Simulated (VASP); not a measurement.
# Li (P1) in VASP: further runs

Runs on Li. Level: PBE. Tasks: single point.

All numbers are computed with VASP 6.6.1; they aren't measurements. Logs are shortened: lines on timing, memory, paths and dates and some standing lists are left out, and cuts for length are marked.

## (1) The cell of the first run

The typed cell holds 16 atoms: a = 6.980 Å, b = 6.980 Å, c = 6.980 Å, α = 90.00°, β = 90.00°, γ = 90.00°.

## (2) Single point, PBE

INCAR reads:

```
SYSTEM = Li
ALGO = Normal
EDIFF = 1E-6
ENCUT = 520
GGA = PE
ISIF = 2
ISMEAR = -1
LASPH = .True.
LCHARG = .True.
LELF = .True.
LREAL = Auto
LVHAR = .True.
LWAVE = .False.
NBANDS = 38
NELM = 100
PREC = Accurate
SIGMA = 0.11
```

KPOINTS reads:

```
k-points
0
Gamma
  3 3 3
  0 0 0
```

POSCAR reads:

```
Li
1.0
    6.9800000000      0.0000000000      0.0000000000
    0.0000000000      6.9800000000      0.0000000000
    0.0000000000      0.0000000000      6.9800000000
Li
16
Direct
   -0.0013610315     -0.0382091691     -0.0136819484
    0.5192263610     -0.0607163324      0.0059169054
   -0.0414326648      0.4892120344      0.0020630372
    0.0314613181      0.0213753582      0.6018767908
    0.1956160458      0.1428223496      0.2784957020
    0.4731088825      0.4378223496      0.0748853868
    0.4450859599     -0.0092836676      0.5748997135
    0.7945272206      0.1738395415      0.2400573066
    0.0295988539      0.6059598854      0.4898280802
    0.3388252149      0.6934240688      0.2698997135
    0.2976361032      0.1907449857      0.8411031519
    0.5055014327      0.4640544413      0.5536962751
    0.7741260745      0.7297851003      0.2555300860
    0.7002722063      0.2021633238      0.7594985673
    0.2421776504      0.6355444126      0.7992550143
    0.7375214900      0.7459885387      0.7286676218
```

Potentials or basis: VASP PAW PBE potentials, release 64 (Li_sv).

Command:

```
$ cat potpaw_PBE.64/Li_sv/POTCAR > POTCAR
$ mpirun -np 1 vasp_std > vasp.out
```

OUTCAR:

```text
SYSTEM = Li
   EDIFF = 1E-6
   ENCUT = 520
   GGA = PE
   ISIF = 2
   ISMEAR = -1
   LASPH = .True.
   LREAL = Auto
   NELM = 100
   PREC = Accurate

 ion  position               nearest neighbor table
   1  0.999  0.962  0.986-
   2  0.519  0.939  0.006-
   3  0.959  0.489  0.002-
   4  0.031  0.021  0.602-
   5  0.196  0.143  0.278-
   6  0.473  0.438  0.075-  10 2.43
   7  0.445  0.991  0.575-  11 2.54
   8  0.795  0.174  0.240-
   9  0.030  0.606  0.490-  13 2.57
  10  0.339  0.693  0.270-   6 2.43
  11  0.298  0.191  0.841-   7 2.54
  12  0.506  0.464  0.554-
  13  0.774  0.730  0.256-   9 2.57
  14  0.700  0.202  0.759-
  15  0.242  0.636  0.799-
  16  0.738  0.746  0.729-

  LATTYP: Found a simple cubic cell.
 ALAT       =     6.9800000000

  Lattice vectors:

 A1 = (   6.9800000000,   0.0000000000,   0.0000000000)
 A2 = (   0.0000000000,   6.9800000000,   0.0000000000)
 A3 = (   0.0000000000,   0.0000000000,   6.9800000000)

Analysis of symmetry for initial positions (statically):
=====================================================================
 Subroutine PRICEL returns:
 Original cell was already a primitive cell.

 Routine SETGRP: Setting up the symmetry group for a
 simple cubic supercell.

 Subroutine GETGRP returns: Found  1 space group operations
 (whereof  1 operations were pure point group operations)
 out of a pool of 48 trial point group operations.

The static configuration has the point symmetry C_1 .

Analysis of symmetry for dynamics (positions and initial velocities):
=====================================================================
 Subroutine PRICEL returns:
 Original cell was already a primitive cell.

 Routine SETGRP: Setting up the symmetry group for a
 simple cubic supercell.

 Subroutine GETGRP returns: Found  1 space group operations
 (whereof  1 operations were pure point group operations)
 out of a pool of 48 trial point group operations.

The dynamic configuration has the point symmetry C_1 .

 Subroutine INISYM returns: Found  1 space group operations
 (whereof  1 operations are pure point group operations),
 and found     1 'primitive' translations

----------------------------------------------------------------------------------------

                                     Primitive cell

  volume of cell :     340.0684

  direct lattice vectors                    reciprocal lattice vectors
     6.980000000  0.000000000  0.000000000     0.143266476  0.000000000  0.000000000
     0.000000000  6.980000000  0.000000000     0.000000000  0.143266476  0.000000000
     0.000000000  0.000000000  6.980000000     0.000000000  0.000000000  0.143266476

  length of vectors
     6.980000000  6.980000000  6.980000000     0.143266476  0.143266476  0.143266476

  position of ions in fractional coordinates (direct lattice)
     0.998638969  0.961790831  0.986318052
     0.519226361  0.939283668  0.005916905
     0.958567335  0.489212034  0.002063037
     0.031461318  0.021375358  0.601876791
     0.195616046  0.142822350  0.278495702
     0.473108883  0.437822350  0.074885387
[... 8 lines left out ...]
     0.242177650  0.635544413  0.799255014
     0.737521490  0.745988539  0.728667622

  ion indices of the primitive-cell ions
   primitive index   ion index
                 1           1
                 2           2
                 3           3
                 4           4
                 5           5
                 6           6
[... 8 lines left out ...]
                15          15
                16          16

----------------------------------------------------------------------------------------

 KPOINTS: k-points

Automatic generation of k-mesh.
 Grid dimensions read from file:
 generate k-points for:    3    3    3

 Generating k-lattice:

  Cartesian coordinates                     Fractional coordinates (reciprocal lattice)
     0.047755492  0.000000000  0.000000000     0.333333333  0.000000000  0.000000000
     0.000000000  0.047755492  0.000000000     0.000000000  0.333333333  0.000000000
     0.000000000  0.000000000  0.047755492     0.000000000  0.000000000  0.333333333

  Length of vectors
     0.047755492  0.047755492  0.047755492

  Shift w.r.t. Gamma in fractional coordinates (k-lattice)
     0.000000000  0.000000000  0.000000000

 Subroutine IBZKPT returns following result:
 ===========================================

 Found     14 irreducible k-points:

 Following reciprocal coordinates:
            Coordinates               Weight
  0.000000  0.000000  0.000000      1.000000
  0.333333  0.000000  0.000000      2.000000
  0.000000  0.333333  0.000000      2.000000
  0.000000  0.000000  0.333333      2.000000
  0.333333  0.333333  0.000000      2.000000
  0.000000  0.333333  0.333333      2.000000
  0.333333  0.000000  0.333333      2.000000
 -0.333333  0.333333  0.000000      2.000000
 -0.333333  0.000000  0.333333      2.000000
  0.000000 -0.333333  0.333333      2.000000
  0.333333  0.333333  0.333333      2.000000
 -0.333333  0.333333  0.333333      2.000000
 -0.333333 -0.333333  0.333333      2.000000
  0.333333 -0.333333  0.333333      2.000000
   k-points           NKPTS =     14   k-points in BZ     NKDIM =     14   number of bands    NBANDS=     38
   number of dos      NEDOS =    301   number of ions     NIONS =     16
   total plane-waves  NPLWV = 157464
   dimension x,y,z NGX =    54 NGY =   54 NGZ =   54
   dimension x,y,z NGXF=   108 NGYF=  108 NGZF=  108
   ions per type =              16
   NGX,Y,Z   is equivalent  to a cutoff of  12.86, 12.86, 12.86 a.u.
   NGXF,Y,Z  is equivalent  to a cutoff of  25.72, 25.72, 25.72 a.u.
 SYSTEM =  Li
   PREC   = accura    normal or accurate (medium, high low for compatibility)
   ISTART =      0    job   : 0-new  1-cont  2-samecut
   ICHARG =      2    charge: 1-file 2-atom 10-const
   ISPIN  =      1    spin polarized calculation?
   LNONCOLLINEAR =      F non collinear calculations
   LSORBIT =      F    spin-orbit coupling
   LASPH  =      T    aspherical Exc in radial PAW
   ENCUT  =  520.0 eV  38.22 Ry    6.18 a.u.  12.98 12.98 12.98*2*pi/ulx,y,z
   NELM   =    100;   NELMIN=  2; NELMDL= -5     # of ELM steps
   EDIFF  = 0.1E-05   stopping-criterion for ELM
   LREAL  =      T    real-space projection
   EDIFFG = 0.1E-04   stopping-criterion for IOM
   NSW    =      0    number of steps for IOM
   IBRION =     -1    ionic relax: 0-MD 1-quasi-New 2-CG
   NFREE  =      0    steps in history (QN), initial steepest desc. (CG)
   ISIF   =      2    stress and relaxation
   ISYM   =      2    0-nonsym 1-usesym 2-fastsym
   POTIM  = 0.5000    time-step for ionic-motion
   TEBEG  =    0.0;   TEEND  =   0.0 temperature during run
   PSTRESS=    0.0 pullay stress
   NELECT =      48.0000    total number of electrons
   NUPDOWN=      -1.0000    fix difference up-down
   EMIN   =  10.00;   EMAX   =-10.00  energy-range for DOS
   EFERMI =   0.00;   METHOD = LEGACY
   ISMEAR =    -1;   SIGMA  =   0.11  broadening in eV -4-tet -1-fermi 0-gaus
   EFERMI_NEDOS =   21; number of points for ismear=-14 and -15
   IALGO  =     38    algorithm
   IMIX   =      4    mixing-type and parameters
     AMIX     =   0.40;   BMIX     =  1.00
     AMIX_MAG =   1.60;   BMIX_MAG =  1.00
  volume/ion in A,a.u.               =      21.25       143.43
  Fermi-wavevector in a.u.,A,eV,Ry     =   0.852380  1.610764  9.885331  0.726551
  Thomas-Fermi vector in A             =   1.968659
   LORBIT       =      0    0 simple, 1 ext, 2 COOP (PROOUT), +10 PAW based schemes
   GGA     = PE    functional components
   LHFCALC =     F    Hartree Fock is set to
   AEXX    =    0.0000 exact exchange contribution
   IVDW    =     0    specifies the selected vdW correction
   LEPSILON=     F    determine dielectric tensor
   LRPA    =     F    only Hartree local field effects (RPA)
 non-spin polarized calculation
  energy-cutoff  :      520.00
  volume of cell :      340.07
 maximum number of plane-waves:      9180
 NGX is ok and might be reduce to    54

 number of electron      47.9999995 magnetization

 Free energy of the ion-electron system (eV)
  ---------------------------------------------------
  ext. energy  EPLUGINS =         0.00000000
  ---------------------------------------------------
  free energy    TOTEN  =       -28.74106291 eV

  energy without entropy =      -28.42451044  energy(sigma->0) =      -28.58278667

 E-fermi :   0.4509     XC(G=0):  -6.9050

 val. band max:        0.4353284837   @ k =   0.0000   0.3333   0.3333
 cond. band min:       0.4631586985   @ k =   0.3333   0.3333   0.0000
 fundamental gap:      0.0278302148
 Fermi energy:         0.4509390589

 k-point     1 :       0.0000    0.0000    0.0000
  band No.  band energies     occupation
      1     -46.5189      2.00000
      2     -46.3760      2.00000
      3     -46.3496      2.00000
      4     -46.3479      2.00000
      5     -46.3311      2.00000
      6     -46.2539      2.00000
[... 28 lines left out ...]
     35       3.3295      0.00000
     36       3.5372      0.00000

 k-point     2 :       0.3333    0.0000    0.0000
  band No.  band energies     occupation
      1     -46.5189      2.00000
      2     -46.3760      2.00000
      3     -46.3497      2.00000
      4     -46.3479      2.00000
      5     -46.3311      2.00000
      6     -46.2539      2.00000
[... 28 lines left out ...]
     35       3.5824      0.00000
     36       3.7803      0.00000

 k-point     3 :       0.0000    0.3333    0.0000
  band No.  band energies     occupation
      1     -46.5189      2.00000
      2     -46.3760      2.00000
      3     -46.3494      2.00000
      4     -46.3481      2.00000
      5     -46.3311      2.00000
      6     -46.2539      2.00000
[... 28 lines left out ...]
     35       3.4977      0.00000
     36       3.6407      0.00000
[... 352 lines left out ...]
 k-point    13 :      -0.3333   -0.3333    0.3333
  band No.  band energies     occupation
      1     -46.5189      2.00000
      2     -46.3760      2.00000
      3     -46.3494      2.00000
      4     -46.3482      2.00000
      5     -46.3312      2.00000
      6     -46.2539      2.00000
[... 28 lines left out ...]
     35       3.5440      0.00000
     36       4.0087      0.00000

 k-point    14 :       0.3333   -0.3333    0.3333
  band No.  band energies     occupation
      1     -46.5189      2.00000
      2     -46.3760      2.00000
      3     -46.3495      2.00000
      4     -46.3481      2.00000
      5     -46.3312      2.00000
      6     -46.2539      2.00000
[... 28 lines left out ...]
     35       3.4668      0.00000
     36       3.8998      0.00000
 [bands above 36 left out]

------------------------ aborting loop because EDIFF is reached ----------------------------------------

  FORCE on cell =-STRESS in cart. coord.  units (eV):
  Direction    XX          YY          ZZ          XY          YZ          ZX
  --------------------------------------------------------------------------------------
  -------------------------------------------------------------------------------------
  Total        1.4354682     -1.5617006      1.9155824     -1.0308818      0.2619093      0.0104397
  in kB        6.7629767     -7.3577000      9.0249572     -4.8568332      1.2339434      0.0491851
  external PRESSURE =       2.8100780 kB  Pullay stress =       0.0000000 kB

 VOLUME and BASIS-vectors are now :
 -----------------------------------------------------------------------------
  energy-cutoff  :      520.00
  volume of cell :      340.07
      direct lattice vectors                 reciprocal lattice vectors
     6.980000000  0.000000000  0.000000000     0.143266476  0.000000000  0.000000000
     0.000000000  6.980000000  0.000000000     0.000000000  0.143266476  0.000000000
     0.000000000  0.000000000  6.980000000     0.000000000  0.000000000  0.143266476

 POSITION                                       TOTAL-FORCE (eV/Angst)
 -----------------------------------------------------------------------------------
      6.97050      6.71330      6.88450         0.105713     -0.404736      0.035797
      3.62420      6.55620      0.04130         0.000355     -0.127488      0.126041
      6.69080      3.41470      0.01440        -0.009999     -0.330513      0.020872
      0.21960      0.14920      4.20110        -0.226233     -0.162781     -0.171343
      1.36540      0.99690      1.94390         0.377248      0.383498     -0.127831
      3.30230      3.05600      0.52270         0.500111     -0.314956     -0.150416
[... 8 lines left out ...]
      1.69040      4.43610      5.57880         0.287016      0.483245      0.092734
      5.14790      5.20700      5.08610        -0.105656     -0.095823      0.177679
 -----------------------------------------------------------------------------------
    total drift:                                0.009591      0.001891     -0.000576

  FREE ENERGIE OF THE ION-ELECTRON SYSTEM (eV)
  ---------------------------------------------------
  free  energy   TOTEN  =       -28.7410629084 eV

  energy  without entropy=      -28.4245104354  energy(sigma->0) =      -28.58278667
```

It took 2 min on 1 thread of AMD EPYC 9R45 (Zen 5), shared host; peak memory 0.37 GiB.

Results:

```
Free energy            : -28.7411 eV
Largest force          : 0.770 eV/Å
Band gap on the k mesh : zero (bands 24 and 25 overlap by 0.39 eV)
```

Forces on the atoms (eV/Å):
```
Li   0.106 -0.405  0.036
Li   0.000 -0.127  0.126
Li  -0.010 -0.331  0.021
Li  -0.226 -0.163 -0.171
Li   0.377  0.383 -0.128
Li   0.500 -0.315 -0.150
Li   0.152 -0.490 -0.574
Li  -0.456  0.215  0.355
Li   0.050 -0.540 -0.034
Li  -0.454  0.558  0.123
Li  -0.464  0.498  0.050
Li  -0.007 -0.189 -0.288
Li  -0.285  0.221  0.115
Li   0.536  0.296  0.248
Li   0.287  0.483  0.093
Li  -0.106 -0.096  0.178
```

Levels at points of the mesh, in eV from the Fermi level:
| k point | band 20 | band 21 | band 22 | band 23 | band 24 | band 25 | band 26 | band 27 | band 28 | band 29 |
| --- | --- | --- | --- | --- | --- | --- | --- | --- | --- | --- |
| (0.00, 0.00, 0.00) | -1.16 | -1.12 | -0.99 | -0.94 | 0.24 | 0.39 | 0.40 | 0.43 | 0.48 | 0.57 |

Caveat: the cutoff is under 1.25 times the usual one of these potentials, so pressure, stress and relaxed cells hold a basis-set (Pulay) error; the atoms stand as in a frame of molecular dynamics.

(Part 1 of 2 ends here.)

The gap in the log of VASP goes by the Fermi energy; the results here count the filled bands.